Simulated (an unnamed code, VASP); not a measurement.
**C: VASP beside the unnamed code**

```
CELL_PARAMETERS angstrom
4.93386 0.00174 0.00000
-1.23272 2.13497 0.00000
0.00000 0.00000 23.90710
ATOMIC_POSITIONS crystal
C 0.16678 0.66677 0.31371
C 0.66678 0.66678 0.31371
C 0.33322 0.33322 0.31371
C 0.83323 0.33323 0.31371
```

Change from the starting cell: cell x2, atoms moved at random (sigma 0.1 Å) and cell strained at random (1.5 %), then relaxed without symmetry.

Alike in both runs: functional PBE; k mesh 10 × 10 × 1; occupations gaussian, width 0.2 eV; no spin polarisation.

The unnamed code relaxed the structure, and its values are those at the end. VASP's run is a single point on that final structure, the one shown.

|  | VASP | unnamed code |
| --- | --- | --- |
| version | VASP 6.6.1 | unnamed code |
| potentials or method | VASP PAW PBE potentials, release 64 (C) | scalar-relativistic, plane waves, PAW |
| plane-wave cutoff (eV) | 520 | 420 |
| valence electrons in the cell | 16 | 16 |

|  | VASP | unnamed code | unnamed code less VASP |
| --- | --- | --- | --- |
| gap on the k mesh at the Fermi level (eV) | 0.90 | 0.90 | 0.000 |
| least direct gap on the mesh (eV) | 0.90 | 0.90 | 0.000 |
| rms of the force components (eV/Å) | 0.004 | 0.004 | -0.0002 |

How long it took:

- unnamed code: 216 s of wall time on 1 thread of an Intel Xeon at 2.5 GHz (Skylake/Cascade Lake), started by `dft run input.yaml --threads 1 --pin off --max-ram 2560MiB --backend cpu --events-out ev --progress --plain --runs-dir out`.

Each run was timed once on a host shared with other jobs, which can slow it. The unnamed code's time covers its whole relaxation, of 6 steps. The unnamed code was a development build. These times show the scale of the cost.
